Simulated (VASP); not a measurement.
**Al15N15O (a cell with a defect): single point with LDA**

System: Al15N15O (a cell with a defect).

```
Al O N
1.0
     6.25951    0.00000    0.00000
    -3.12976    5.42090    0.00000
     0.00000    0.00000   10.03481
Al O N
15 1 15
Direct
  0.33391 0.16830 0.25178
  0.33700 0.16626 0.75111
  0.16732 0.33564 0.00042
  0.33949 0.66963 0.25193
  0.17148 0.83543 0.49813
  0.33856 0.67581 0.74794
  0.16749 0.83460 0.00138
  0.83198 0.16239 0.25112
  0.66668 0.33123 0.49814
  0.82800 0.16503 0.74792
  0.66784 0.33550 0.00126
  0.83565 0.66681 0.24887
  0.67233 0.82804 0.50264
  0.83625 0.66735 0.74992
  0.66928 0.83366 0.99856
  0.34210 0.16056 0.43551
  0.16870 0.33298 0.19196
  0.33339 0.16902 0.94101
  0.16914 0.33533 0.71316
  0.36048 0.70747 0.43553
  0.17058 0.83462 0.19028
  0.33380 0.67067 0.93948
  0.17019 0.83721 0.68756
  0.79186 0.13943 0.43474
  0.66754 0.33206 0.19006
  0.83207 0.16942 0.93935
  0.66632 0.33311 0.68745
  0.83745 0.66488 0.43911
  0.67128 0.83026 0.18590
  0.83504 0.66802 0.93888
  0.67137 0.83235 0.69231
```

| Item | Value |
| --- | --- |
| Program | VASP 6.6.1 |
| Task | single point |
| Functional | LDA |
| Potentials or basis | VASP PAW LDA potentials, release 64 (Al, O, N) |
| Cutoff | 520 eV |
| k mesh | 1 × 1 × 1, shifted |
| Occupations | fermi-dirac, width 0.01 eV |
| Spin | collinear spin |
| Fixed moment | 2 μB |

```json
{
  "Pressure": "-6.8 GPa",
  "Largest force": "0.569 eV/Å",
  "Net moment": "2.00 μB per cell",
  "Site moments": "Al +0.00, -0.01, -0.00 (each value once); O +0.03; N +0.02, +0.04, +0.44, +0.33, +0.01, +0.05, +0.00, +0.34 (each value once) μB",
  "Valence electrons inside the program's atomic spheres": "Al 0.80, 0.83, 0.81, 0.82, 0.85 (each value once); O 5.08; N 3.78, 3.79, 3.69, 3.73, 3.80, 3.81 (each value once)"
}
```

Forces on the atoms (eV/Å):
```
Al   0.073 -0.037  0.037
Al  -0.015  0.022 -0.074
Al  -0.123  0.054 -0.090
Al   0.055 -0.168 -0.147
Al  -0.220  0.187  0.105
Al   0.097 -0.272  0.035
Al  -0.074  0.070 -0.042
Al   0.164  0.025 -0.089
Al  -0.204  0.045  0.081
Al   0.292  0.065  0.016
Al  -0.081  0.025 -0.049
Al   0.128 -0.078  0.036
Al   0.150 -0.040  0.262
Al   0.119 -0.086 -0.009
Al  -0.136  0.080 -0.060
O    0.470 -0.300 -0.110
N   -0.170  0.117 -0.027
N    0.207 -0.108  0.044
N   -0.217  0.079  0.105
N   -0.081 -0.079 -0.131
N   -0.167  0.071  0.048
N    0.146 -0.050  0.054
N   -0.126  0.085  0.041
N    0.008  0.167 -0.099
N   -0.141  0.096  0.052
N    0.140 -0.118  0.082
N   -0.149  0.074  0.060
N    0.048 -0.032 -0.075
N   -0.181  0.115  0.065
N    0.163 -0.096  0.034
N   -0.175  0.085 -0.157
```

Stress tensor (GPa, compression positive):
```
-7.16 -1.31  0.06
-1.31 -8.65  0.02
 0.06  0.02 -4.48
```

Run time: 9.7 min on 1 thread of AMD EPYC 9R45 96-Core Processor (Zen 5) (shared host), peak memory 0.48 GiB.

Caveat: the k points lie up to 0.58 Å⁻¹ apart; the total moment is fixed, so each spin has its own Fermi level and the state may be an excited one.
